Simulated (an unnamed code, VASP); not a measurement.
**Two plane-wave programs on Na**

INCAR

```
ALGO = Fast ; EDIFF = 1E-6
ENCUT = 520 ; GGA = CA
ISIF = 2 ; ISMEAR = 0
LASPH = True ; LCHARG = True
LELF = True ; LREAL = False
LVHAR = True ; LWAVE = False
NBANDS = 14 ; NELM = 60
PREC = Accurate ; SIGMA = 0.15
```

File KPOINTS:

```
k-points
0
Gamma
  15 15 8
```

Contents of POSCAR:

```
Na
1.0
    3.7176600610      0.0000000000      0.0000000000
   -1.8588300305      3.2195880554      0.0000000000
    0.0000000000      0.0000000000      5.8981745703
Na
2
Direct
    0.2689032601      0.6666666667      0.2500000000
    0.7310967399      0.3333333333      0.7500000000
```

Input for the unnamed code:

```yaml
crystal:
  lattice:
    - [3.717660061, 0.0, 0.0]
    - [-1.8588300305, 3.2195880554, 0.0]
    - [0.0, 0.0, 5.8981745703]
  atoms:
    - { symbol: Na, position: [0.2689032601, 0.6666666667, 0.25] }
    - { symbol: Na, position: [0.7310967399, 0.3333333333, 0.75] }
basis:
  ecutwfc: 520.0
kpoints:
  mp_grid: { grid: [15, 15, 8] }
hamiltonian:
  xc: lda
  pseudopotentials: { kind: paw }
scf:
  occupations: { method: gaussian, width: 0.15 }
output:
  forces: true
  stress: true
  eigenvalues: true
```

Change from the starting cell: mode 4 frozen in at -0.233 Å, equal normal strain along x and y +0.0267.

Alike in both runs: task single point; functional LDA; k mesh 15 × 15 × 8; occupations gaussian, width 0.15 eV; no spin polarisation.

```csv
,VASP,unnamed code
version,VASP 6.6.1,unnamed code
potentials or method,"VASP PAW LDA potentials, release 64 (Na_pv)","scalar-relativistic, plane waves, PAW"
plane-wave cutoff (eV),520,520
valence electrons in the cell,14,18
```

|  | VASP | unnamed code | unnamed code less VASP |
| --- | --- | --- | --- |
| gap on the k mesh at the Fermi level (eV) | none | none | - |
| pressure (GPa) | -0.5 | -0.4 | +0.04 |
| traceless stress, the component that is largest in VASP (GPa) | 0.38 | 0.38 | 0.000 |
| rms of the force components (eV/Å) | 0.040 | 0.040 | -0.0001 |

LDA's correlation is that of Perdew and Zunger in VASP and of Perdew and Wang (1992) in the unnamed code. Atom by atom the forces differ by 0.000 eV/Å (rms over components). A gap of «none» marks a metal or a gap that the smearing closes. VASP's potentials hold 14 valence electrons a cell and the unnamed code's 18, so a difference there can come from the potentials and not from the codes.

Time and hardware:

- unnamed code: 48 s of wall time on 1 thread of an Arm Neoverse N1, started by `dft run input.yaml --threads 1 --pin off --max-ram 2048MiB --backend cpu --events-out ev --progress --plain --runs-dir out`.

Each time is that of a single run on a host shared with other jobs, which can slow it. A run may also have computed things that aren't shown. The unnamed code was a development build.
